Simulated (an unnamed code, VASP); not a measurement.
Li in VASP and in the unnamed code

Contents of INCAR:

```
SYSTEM = Li
  ALGO = Normal
  EDIFF = 1E-7
  EDIFFG = -0.01
  ENCUT = 750
  GGA = PE
  GGA_COMPAT = .False.
  IBRION = 2
  ISIF = 3
  ISMEAR = 0
  IVDW = 12
  LASPH = .True.
  LCHARG = .False.
  LREAL = .False.
  LWAVE = .False.
  NELM = 120
  NELMIN = 4
  NSW = 80
  PREC = Accurate
  SIGMA = 0.1
```

Contents of KPOINTS:

```
k-points
0
Gamma
  12 12 4
  0 0 0
```

POSCAR

```
Li
1.0
    3.3538193903      0.0000000000      0.0000000000
   -1.6769096951      2.9044927917      0.0000000000
    0.0000000000      0.0000000000     10.9106072764
Li
4
Direct
    0.0000000000      0.0000000000      0.0000000000
    0.3333333333      0.6666666667      0.7500000000
    0.0000000000      0.0000000000      0.5000000000
    0.6666666667      0.3333333333      0.2500000000
```

Input for the unnamed code:

```yaml
crystal:
  lattice:
    - [3.3538193903, 0.0, 0.0]
    - [-1.6769096951, 2.9044927917, 0.0]
    - [0.0, 0.0, 10.9106072764]
  atoms:
    - { symbol: Li, position: [0.0, 0.0, 0.0] }
    - { symbol: Li, position: [0.3333333333, 0.6666666667, 0.75] }
    - { symbol: Li, position: [0.0, 0.0, 0.5] }
    - { symbol: Li, position: [0.6666666667, 0.3333333333, 0.25] }
basis:
  ecutwfc: 420
kpoints:
  mp_grid: { grid: [12, 12, 4] }
hamiltonian:
  xc: pbe
  dispersion: d3bj
scf:
  occupations: { method: gaussian, width: 0.1 }
output:
  forces: true
  stress: true
  eigenvalues: true
  write_density: true
  write_potential: true
  elf: true
  volumetric_format: npy
relax:
  adjacent_minimum: "off"
  f_tol: 0.01
  max_steps: 60
  cell: { stress_tol: 0.1 }
```

Alike in both runs: task relaxation of cell and atoms; functional PBE; dispersion D3(BJ); k mesh 12 × 12 × 4; occupations gaussian, width 0.1 eV; no spin polarisation.

|  | VASP | unnamed code |
| --- | --- | --- |
| version | VASP 6.6.1 | unnamed code |
| potentials or method | VASP PAW PBE potentials, release 64 (Li_sv) | scalar-relativistic, plane waves, PAW |
| plane-wave cutoff (eV) | 750 | 420 |
| valence electrons in the cell | 12 | 12 |

```csv
,VASP,unnamed code,unnamed code less VASP
"gap on the k mesh at the Fermi level, each at its own relaxed structure (eV)",none,none,-
relaxed volume (Å³/atom),18.32,18.29,-0.032
relaxed length of the cell vector where the two differ most in proportion (Å),2.971,2.968,-0.0026
```

A gap of «none» marks a metal or a gap that the smearing closes.

Noted on VASP's run: the volume moved by over 15 %.

How long it took:

- unnamed code: 18 s of wall time on 1 thread of an Arm Neoverse V1, started by `dft run input.yaml --threads 1 --pin off --max-ram 2560MiB --backend cpu --events-out ev --progress --plain --runs-dir out`.

Each time is that of a single run on a host shared with other jobs, which can slow it. The unnamed code's time covers its whole relaxation, of 6 steps. The unnamed code was a development build. These times show the scale of the cost.
